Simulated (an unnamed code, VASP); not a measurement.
# One calculation of ZrC, two programs

```
Zr C
1.0
     0.00000    2.36500    2.36500
     2.36500    0.00000    2.36500
     2.36500    2.36500    0.00000
Zr C
1 1
Direct
  0.50000 0.50000 0.50000
  0.00000 0.00000 0.00000
```

Alike in both runs: functional PBE; k mesh 12 × 12 × 12; occupations fermi-dirac, width 0.05 eV; no spin polarisation.

The unnamed code relaxed the structure, and its values are those at the end. VASP's run is a single point on that final structure, the one shown.

|  | VASP | unnamed code |
| --- | --- | --- |
| version | VASP 6.6.1 | unnamed code |
| potentials or method | VASP PAW PBE potentials, release 64 (Zr_sv, C) | plane-wave PAW, scalar-relativistic |
| plane-wave cutoff (eV) | 600 | 420 |
| valence electrons in the cell | 16 | 16 |

The unnamed code gave:

```
pressure (GPa) : -2.9
```

**Question.** Which values does VASP return?

**Answer.** Pressure (GPa): -2.7.

The unnamed code's warnings: stress scf threshold loose.

Run times:

- unnamed code: 3 s of wall time on 1 thread of an Arm Neoverse V2, started by `dft run input.yaml --threads 1 --pin off --max-ram 3072MiB --backend cpu --events-out ev --progress --plain --runs-dir out`.

Each time is that of a single run on a host shared with other jobs, which can slow it. The unnamed code's time covers its whole relaxation. The unnamed code was a development build.
